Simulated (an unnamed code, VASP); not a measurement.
## Cd in VASP and in the unnamed code

Contents of INCAR:

```
SYSTEM = Cd
ALGO = Normal
EDIFF = 1E-6
ENCUT = 520
GGA = RE
ISIF = 2
ISMEAR = -1
LASPH = .TRUE.
LCHARG = .FALSE.
LREAL = .FALSE.
LWAVE = .FALSE.
NBANDS = 19
NELM = 100
PREC = Accurate
SIGMA = 0.1
```

The input KPOINTS:

```
k-points
0
G
  19 19 9
  0 0 0
```

Contents of POSCAR:

```
Cd
1.0
    2.9144345143      0.0000000000      0.0000000000
   -1.4572172571      2.5239743271      0.0000000000
    0.0000000000      0.0000000000      5.7705581078
Cd
2
Direct
    0.3333333333      0.6666666667      0.2500000000
    0.6666666667      0.3333333333      0.7500000000
```

Input for the unnamed code:

```yaml
crystal:
  lattice:
    - [2.9144345143, 0.0, 0.0]
    - [-1.4572172571, 2.5239743271, 0.0]
    - [0.0, 0.0, 5.7705581078]
  atoms:
    - { symbol: Cd, position: [0.3333333333, 0.6666666667, 0.25] }
    - { symbol: Cd, position: [0.6666666667, 0.3333333333, 0.75] }
hamiltonian:
  xc: revpbe
  pseudopotentials:
    kind: paw
    paw:
      Cd: "pseudopotentials/Cd.paw"
basis:
  ecutwfc: 420
  fft_grid_basis: typed
kpoints:
  mp_grid: { grid: [19, 19, 9], shift: [0, 0, 0] }
magnetization:
  spin_polarized: false
scf:
  occupations: { method: fermi_dirac, width: 0.1 }
output:
  stress: true
```

Alike in both runs: task single point; functional revPBE; k mesh 19 × 19 × 9; occupations fermi-dirac, width 0.1 eV; no spin polarisation.

|  | VASP | unnamed code |
| --- | --- | --- |
| version | VASP 6.6.1 | unnamed code |
| potentials or method | VASP PAW PBE potentials, release 64 (Cd) | plane waves (420 eV) with PAW, scalar-relativistic |
| plane-wave cutoff (eV) | 520 | 420 |
| valence electrons in the cell | 24 | 40 |

```tsv
	VASP	unnamed code	unnamed code less VASP
pressure (GPa)	7.6	7.1	-0.41
traceless stress, the component that is largest in VASP (GPa)	-3.35	-3.13	+0.214
```

VASP's potentials were made for PBE, not for revPBE. The functional is the same, so the differences come from potentials, cutoffs and numerics. VASP's potentials hold 24 valence electrons a cell and the unnamed code's 40, so a difference there can come from the potentials and not from the codes.
